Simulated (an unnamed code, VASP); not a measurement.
Two plane-wave programs on LiCr3

```
CELL_PARAMETERS angstrom
3.58867 0.00000 0.00000
0.00000 3.58867 0.00000
0.00000 0.00000 3.58867
ATOMIC_POSITIONS crystal
Li 0.00000 0.00000 0.00000
Cr 0.00000 0.50000 0.50000
Cr 0.50000 0.00000 0.50000
Cr 0.50000 0.50000 0.00000
```

Alike in both runs: task relaxation of cell and atoms; functional PBE; k mesh 14 × 14 × 14; occupations gaussian, width 0.1 eV; no spin polarisation.

|  | VASP | unnamed code |
| --- | --- | --- |
| version | VASP 6.6.1 | unnamed code |
| potentials or method | VASP PAW PBE potentials, release 64 (Li_sv, Cr_pv) | scalar-relativistic, plane waves, PAW |
| plane-wave cutoff (eV) | 600 | 420 |
| valence electrons in the cell | 39 | 45 |

|  | VASP | unnamed code | unnamed code less VASP |
| --- | --- | --- | --- |
| gap on the k mesh at the Fermi level, each at its own relaxed structure (eV) | none | none | - |
| relaxed volume (Å³/atom) | 11.42 | 11.44 | +0.017 |
| relaxed length of the cell vector where the two differ most in proportion (Å) | 3.575 | 3.577 | +0.0018 |

A gap of «none» marks a metal or a gap that the smearing closes. VASP's potentials hold 39 valence electrons a cell and the unnamed code's 45, so a difference there can come from the potentials and not from the codes.

Noted on VASP's run: the cutoff is under 1.25 times that of the potentials, so the pressure is a little rough.

Cost of the runs:

|  | VASP | unnamed code |
| --- | --- | --- |
| wall time | not given | 42 s |
| run on | 1 core | 1 thread |
| processor | Intel Xeon 8481C | Intel Xeon Platinum 8259CL (Skylake/Cascade Lake) |
| launch command | `mpirun -np 1 vasp_std > vasp.out` | `dft run input.yaml --threads 1 --pin off --max-ram 2560MiB --backend cpu --events-out ev --progress --plain --runs-dir out` |

Each time is that of a single run on a host shared with other jobs, which can slow it. The unnamed code's time covers its whole relaxation, of 4 steps. The unnamed code was a development build.
